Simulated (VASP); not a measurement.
# NiSeO in VASP: further runs

The runs below take NiSeO through single point, with LDA, PBEsol, PBE.

Program: VASP 6.6.1. These are calculated values, not measurements. Logs are shortened: lines on timing, memory, paths and dates and some standing lists are left out, and cuts for length are marked.

## 1. The cell of the first run

The cell holds a slab with vacuum, 3 atoms: a = 3.032 Å, b = 3.032 Å, c = 28.918 Å, α = 90.00°, β = 90.00°, γ = 120.00°.

## 2. Single point, LDA

The input, INCAR:

```
SYSTEM = NiSeO
PREC = Accurate
ENCUT = 520
EDIFF = 1E-7
ISMEAR = -1
SIGMA = 0.02
LREAL = .False.
LASPH = .True.
NELM = 60
ALGO = Normal
ISIF = 2
LWAVE = .False.
LCHARG = .False.
LDIPOL = .True.
IDIPOL = 3
DIPOL = 0.5 0.5 0.311
GGA = CA
NBANDS = 18
```

The input, KPOINTS:

```
Automatic mesh
0
Gamma
  12 12 1
  0 0 0
```

The input, POSCAR:

```
NiSeO
1.0
    3.0324671513      0.0000000000      0.0000000000
   -1.5162335756      2.6261935892      0.0000000000
    0.0000000000      0.0000000000     28.9177926664
Ni O Se
1 1 1
Direct
    0.0000000000      0.0000000000      0.3191541468
    0.3333333333      0.6666666667      0.3469528674
    0.6666666667      0.3333333333      0.2675742080
```

Potentials or basis: VASP PAW LDA potentials, release 64 (Ni, O, Se).

Launch:

```console
$ cat potpaw_LDA.64/Ni/POTCAR potpaw_LDA.64/O/POTCAR potpaw_LDA.64/Se/POTCAR > POTCAR
$ mpirun -np 1 vasp_std > vasp.out
```

OUTCAR:

```text
SYSTEM = NiSeO
   PREC = Accurate
   ENCUT = 520
   EDIFF = 1E-7
   ISMEAR = -1
   LREAL = .False.
   LASPH = .True.
   NELM = 60
   ISIF = 2
   GGA = CA

 ion  position               nearest neighbor table
   1  0.000  0.000  0.319-   2 1.93   2 1.93   2 1.93   3 2.30   3 2.30   3 2.30
   2  0.333  0.667  0.347-   1 1.93   1 1.93   1 1.93
   3  0.667  0.333  0.268-   1 2.30   1 2.30   1 2.30

  LATTYP: Found a hexagonal cell.
 ALAT       =     3.0324671513
 C/A-ratio  =     9.5360613070

  Lattice vectors:

 A1 = (   3.0324671513,   0.0000000000,   0.0000000000)
 A2 = (  -1.5162335756,   2.6261935892,   0.0000000000)
 A3 = (   0.0000000000,   0.0000000000,  28.9177926664)

Analysis of symmetry for initial positions (statically):
=====================================================================
 Subroutine PRICEL returns:
 Original cell was already a primitive cell.

 Routine SETGRP: Setting up the symmetry group for a
 hexagonal supercell.

 Subroutine GETGRP returns: Found  6 space group operations
 (whereof  6 operations were pure point group operations)
 out of a pool of 24 trial point group operations.

The static configuration has the point symmetry C_3v.

Analysis of symmetry for dynamics (positions and initial velocities):
=====================================================================
 Subroutine PRICEL returns:
 Original cell was already a primitive cell.

 Routine SETGRP: Setting up the symmetry group for a
 hexagonal supercell.

 Subroutine GETGRP returns: Found  6 space group operations
 (whereof  6 operations were pure point group operations)
 out of a pool of 24 trial point group operations.

The dynamic configuration has the point symmetry C_3v.

 Subroutine INISYM returns: Found  6 space group operations
 (whereof  6 operations are pure point group operations),
 and found     1 'primitive' translations

----------------------------------------------------------------------------------------

                                     Primitive cell

  volume of cell :     230.2968

  direct lattice vectors                    reciprocal lattice vectors
     3.032467151  0.000000000  0.000000000     0.329764495  0.190389620  0.000000000
    -1.516233576  2.626193589  0.000000000     0.000000000  0.380779240  0.000000000
     0.000000000  0.000000000 28.917792666     0.000000000  0.000000000  0.034580786

  length of vectors
     3.032467151  3.032467151 28.917792666     0.380779240  0.380779240  0.034580786

  position of ions in fractional coordinates (direct lattice)
     0.000000000  0.000000000  0.319154147
     0.333333333  0.666666667  0.346952867
     0.666666667  0.333333333  0.267574208

  ion indices of the primitive-cell ions
   primitive index   ion index
                 1           1
                 2           2
                 3           3

----------------------------------------------------------------------------------------

 KPOINTS: Automatic mesh

Automatic generation of k-mesh.
 Grid dimensions read from file:
 generate k-points for:   12   12    1

 Generating k-lattice:

  Cartesian coordinates                     Fractional coordinates (reciprocal lattice)
     0.027480375  0.015865802  0.000000000     0.083333333  0.000000000  0.000000000
     0.000000000  0.031731603  0.000000000     0.000000000  0.083333333  0.000000000
     0.000000000  0.000000000  0.034580786     0.000000000  0.000000000  1.000000000

  Length of vectors
     0.031731603  0.031731603  0.034580786

  Shift w.r.t. Gamma in fractional coordinates (k-lattice)
     0.000000000  0.000000000  0.000000000

 Subroutine IBZKPT returns following result:
 ===========================================

 Found     19 irreducible k-points:

 Following reciprocal coordinates:
            Coordinates               Weight
  0.000000  0.000000  0.000000      1.000000
  0.083333  0.000000  0.000000      6.000000
  0.166667  0.000000  0.000000      6.000000
  0.250000  0.000000  0.000000      6.000000
  0.333333  0.000000  0.000000      6.000000
  0.416667  0.000000  0.000000      6.000000
[... 11 lines left out ...]
  0.333333  0.250000  0.000000     12.000000
  0.333333  0.333333  0.000000      2.000000
   k-points           NKPTS =     19   k-points in BZ     NKDIM =     19   number of bands    NBANDS=     18
   number of dos      NEDOS =    301   number of ions     NIONS =      3
   total plane-waves  NPLWV = 124416
   dimension x,y,z NGX =    24 NGY =   24 NGZ =  216
   dimension x,y,z NGXF=    48 NGYF=   48 NGZF=  432
   ions per type =               1   1   1
   NGX,Y,Z   is equivalent  to a cutoff of  13.16, 13.16, 12.42 a.u.
   NGXF,Y,Z  is equivalent  to a cutoff of  26.31, 26.31, 24.84 a.u.
 SYSTEM =  NiSeO
   PREC   = accura    normal or accurate (medium, high low for compatibility)
   ISTART =      0    job   : 0-new  1-cont  2-samecut
   ICHARG =      2    charge: 1-file 2-atom 10-const
   ISPIN  =      1    spin polarized calculation?
   LNONCOLLINEAR =      F non collinear calculations
   LSORBIT =      F    spin-orbit coupling
   LASPH  =      T    aspherical Exc in radial PAW
   ENCUT  =  520.0 eV  38.22 Ry    6.18 a.u.   5.64  5.64 53.77*2*pi/ulx,y,z
   NELM   =     60;   NELMIN=  2; NELMDL= -5     # of ELM steps
   EDIFF  = 0.1E-06   stopping-criterion for ELM
   LREAL  =      F    real-space projection
   EDIFFG = 0.1E-05   stopping-criterion for IOM
   NSW    =      0    number of steps for IOM
   IBRION =     -1    ionic relax: 0-MD 1-quasi-New 2-CG
   NFREE  =      0    steps in history (QN), initial steepest desc. (CG)
   ISIF   =      2    stress and relaxation
   ISYM   =      2    0-nonsym 1-usesym 2-fastsym
   POTIM  = 0.5000    time-step for ionic-motion
   TEBEG  =    0.0;   TEEND  =   0.0 temperature during run
   PSTRESS=    0.0 pullay stress
   NELECT =      22.0000    total number of electrons
   NUPDOWN=      -1.0000    fix difference up-down
   EMIN   =  10.00;   EMAX   =-10.00  energy-range for DOS
   EFERMI =   0.00;   METHOD = LEGACY
   ISMEAR =    -1;   SIGMA  =   0.02  broadening in eV -4-tet -1-fermi 0-gaus
   EFERMI_NEDOS =   21; number of points for ismear=-14 and -15
   IALGO  =     38    algorithm
   IMIX   =      4    mixing-type and parameters
     AMIX     =   0.40;   BMIX     =  1.00
     AMIX_MAG =   1.60;   BMIX_MAG =  1.00
  volume/ion in A,a.u.               =      76.77       518.04
  Fermi-wavevector in a.u.,A,eV,Ry     =   0.748376  1.414225  7.620165  0.560066
  Thomas-Fermi vector in A             =   1.844649
   LORBIT       =      0    0 simple, 1 ext, 2 COOP (PROOUT), +10 PAW based schemes
   GGA     = CA    functional components
   LHFCALC =     F    Hartree Fock is set to
   AEXX    =    0.0000 exact exchange contribution
   IVDW    =     0    specifies the selected vdW correction
   LEPSILON=     F    determine dielectric tensor
   LRPA    =     F    only Hartree local field effects (RPA)
 non-spin polarized calculation
  energy-cutoff  :      520.00
  volume of cell :      230.30
 maximum number of plane-waves:      6263
 NGX is ok and might be reduce to    24
   NGX = 11   NGY = 11   NGZ =107

 number of electron      21.9999994 magnetization

 dipolmoment           0.000000      0.000000      0.130596 electrons x Angstroem

 Free energy of the ion-electron system (eV)
  ---------------------------------------------------
  ext. energy  EPLUGINS =         0.00000000
  ---------------------------------------------------
  free energy    TOTEN  =       -17.07992236 eV

  energy without entropy =      -17.07416660  energy(sigma->0) =      -17.07704448

 E-fermi :  -4.2178     XC(G=0):  -2.3620

 val. band max:       -4.2195433331   @ k =   0.0833   0.0833   0.0000
 cond. band min:      -4.1946689015   @ k =   0.0833   0.0000   0.0000
 fundamental gap:      0.0248744315
 Fermi energy:        -4.2177792357

 k-point     1 :       0.0000    0.0000    0.0000
  band No.  band energies     occupation
      1     -22.4308      2.00000
      2     -19.5863      2.00000
      3      -9.9988      2.00000
      4      -9.1818      2.00000
      5      -9.1818      2.00000
      6      -7.1742      2.00000
[... 10 lines left out ...]
     17       2.2129      0.00000
     18       3.0167      0.00000

 k-point     2 :       0.0833    0.0000    0.0000
  band No.  band energies     occupation
      1     -22.3706      2.00000
      2     -19.4989      2.00000
      3      -9.9993      2.00000
      4      -9.1674      2.00000
      5      -9.1404      2.00000
      6      -7.0796      2.00000
[... 10 lines left out ...]
     17       2.4052      0.00000
     18       3.1586      0.00000

 k-point     3 :       0.1667    0.0000    0.0000
  band No.  band energies     occupation
      1     -22.2065      2.00000
      2     -19.2369      2.00000
      3     -10.0189      2.00000
      4      -9.0728      2.00000
      5      -9.0271      2.00000
      6      -7.1201      2.00000
[... 10 lines left out ...]
     17       2.9243      0.00000
     18       3.5683      0.00000

 k-point     4 :       0.2500    0.0000    0.0000
  band No.  band energies     occupation
      1     -21.9839      2.00000
      2     -18.8075      2.00000
      3     -10.0470      2.00000
      4      -9.0094      2.00000
      5      -8.8764      2.00000
      6      -8.0269      2.00000
[... 10 lines left out ...]
     17       3.4726      0.00000
     18       3.8945      0.00000

 k-point     5 :       0.3333    0.0000    0.0000
  band No.  band energies     occupation
      1     -21.7650      2.00000
      2     -18.2517      2.00000
      3     -10.2388      2.00000
      4      -9.6728      2.00000
      5      -8.7430      2.00000
      6      -8.1510      2.00000
[... 10 lines left out ...]
     17       3.6358      0.00000
     18       4.0690      0.00000

 k-point     6 :       0.4167    0.0000    0.0000
  band No.  band energies     occupation
      1     -21.6083      2.00000
      2     -17.7054      2.00000
      3     -11.1701      2.00000
      4      -9.7013      2.00000
      5      -8.6694      2.00000
      6      -7.8757      2.00000
[... 10 lines left out ...]
     17       4.5821      0.00000
     18       5.3165      0.00000

 k-point     7 :       0.5000    0.0000    0.0000
  band No.  band energies     occupation
      1     -21.5519      2.00000
      2     -17.4549      2.00000
      3     -11.6172      2.00000
      4      -9.6212      2.00000
      5      -8.6499      2.00000
      6      -7.7514      2.00000
[... 10 lines left out ...]
     17       5.5774      0.00000
     18       6.1699      0.00000

 k-point     8 :       0.0833    0.0833    0.0000
  band No.  band energies     occupation
      1     -22.2585      2.00000
      2     -19.3240      2.00000
      3     -10.0088      2.00000
      4      -9.1231      2.00000
      5      -9.0512      2.00000
      6      -6.9392      2.00000
[... 10 lines left out ...]
     17       2.7652      0.00000
     18       3.4372      0.00000
[... 124 lines left out ...]
     17       4.4996      0.00000
     18       5.2045      0.00000

 k-point    15 :       0.3333    0.1667    0.0000
  band No.  band energies     occupation
      1     -21.5624      2.00000
      2     -17.4991      2.00000
      3     -10.8759      2.00000
      4      -9.5679      2.00000
      5      -8.7862      2.00000
      6      -8.4599      2.00000
[... 10 lines left out ...]
     17       5.4778      0.00000
     18       5.7274      0.00000

 k-point    16 :       0.4167    0.1667    0.0000
  band No.  band energies     occupation
      1     -21.5157      2.00000
      2     -17.2675      2.00000
      3     -11.2687      2.00000
      4      -9.4830      2.00000
      5      -8.7305      2.00000
      6      -8.4448      2.00000
[... 10 lines left out ...]
     17       5.9135      0.00000
     18       6.1633      0.00000

 k-point    17 :       0.2500    0.2500    0.0000
  band No.  band energies     occupation
      1     -21.5659      2.00000
      2     -17.5133      2.00000
      3     -10.4217      2.00000
      4      -9.6159      2.00000
      5      -8.9796      2.00000
      6      -8.7555      2.00000
[... 10 lines left out ...]
     17       4.9957      0.00000
     18       5.6597      0.00000

 k-point    18 :       0.3333    0.2500    0.0000
  band No.  band energies     occupation
      1     -21.4955      2.00000
      2     -17.1549      2.00000
      3     -10.7950      2.00000
      4      -9.5940      2.00000
      5      -9.2744      2.00000
      6      -8.4994      2.00000
[... 10 lines left out ...]
     17       6.3429      0.00000
     18       6.8406      0.00000

 k-point    19 :       0.3333    0.3333    0.0000
  band No.  band energies     occupation
      1     -21.4720      2.00000
      2     -17.0167      2.00000
      3     -10.3807      2.00000
      4     -10.2482      2.00000
      5      -9.3414      2.00000
      6      -8.0696      2.00000
[... 10 lines left out ...]
     17       7.1859      0.00000
     18       7.5646      0.00000

------------------------ aborting loop because EDIFF is reached ----------------------------------------

 vacuum level on the upper side and lower side of the slab       (xc-potential included)         1.448        -1.464

  FORCE on cell =-STRESS in cart. coord.  units (eV):
  Direction    XX          YY          ZZ          XY          YZ          ZX
  --------------------------------------------------------------------------------------
  -------------------------------------------------------------------------------------
  Total        0.1427098      0.1427098      0.0936923      0.0000000      0.0000000     -0.0000000
  in kB        0.9928334      0.9928334      0.6518180      0.0000000      0.0000000     -0.0000000
  external PRESSURE =       0.8791616 kB  Pullay stress =       0.0000000 kB

 VOLUME and BASIS-vectors are now :
 -----------------------------------------------------------------------------
  energy-cutoff  :      520.00
  volume of cell :      230.30
      direct lattice vectors                 reciprocal lattice vectors
     3.032467151  0.000000000  0.000000000     0.329764495  0.190389620  0.000000000
    -1.516233576  2.626193589  0.000000000     0.000000000  0.380779240  0.000000000
     0.000000000  0.000000000 28.917792666     0.000000000  0.000000000  0.034580786

 POSITION                                       TOTAL-FORCE (eV/Angst)
 -----------------------------------------------------------------------------------
      0.00000      0.00000      9.22923        -0.000000     -0.000000      0.051353
     -0.00000      1.75080     10.03311        -0.000000      0.000000      0.014469
      1.51623      0.87540      7.73766         0.000000     -0.000000     -0.065822
 -----------------------------------------------------------------------------------
    total drift:                               -0.000000     -0.000000     -0.000408

  FREE ENERGIE OF THE ION-ELECTRON SYSTEM (eV)
  ---------------------------------------------------
  free  energy   TOTEN  =       -17.0799223600 eV

  energy  without entropy=      -17.0741665989  energy(sigma->0) =      -17.07704448

 vacuum level on the upper side and lower side of the slab         3.495         0.527
```

It took 2.4 min on 1 thread of Oxide Virtual Turin-like, shared host; peak memory 0.29 GiB.

Results:

```
Free energy            : -17.0799 eV
Largest force          : 0.066 eV/Å
Band gap on the k mesh : zero (bands 11 and 12 overlap by 0.50 eV)
```

Forces on the atoms (eV/Å):
```
Ni   0.000  0.000  0.051
O    0.000  0.000  0.014
Se   0.000  0.000 -0.066
```

Caveat: the run has no spin polarisation; semilocal functionals often make such compounds metallic where correlation or magnetic order opens a gap, which also shifts bond lengths. Spin polarisation is off, so any magnetic state and its effect on volume and gap are missing.

[end of part 1 of 2]

The gap in the log of VASP goes by the Fermi energy; the results here count the filled bands.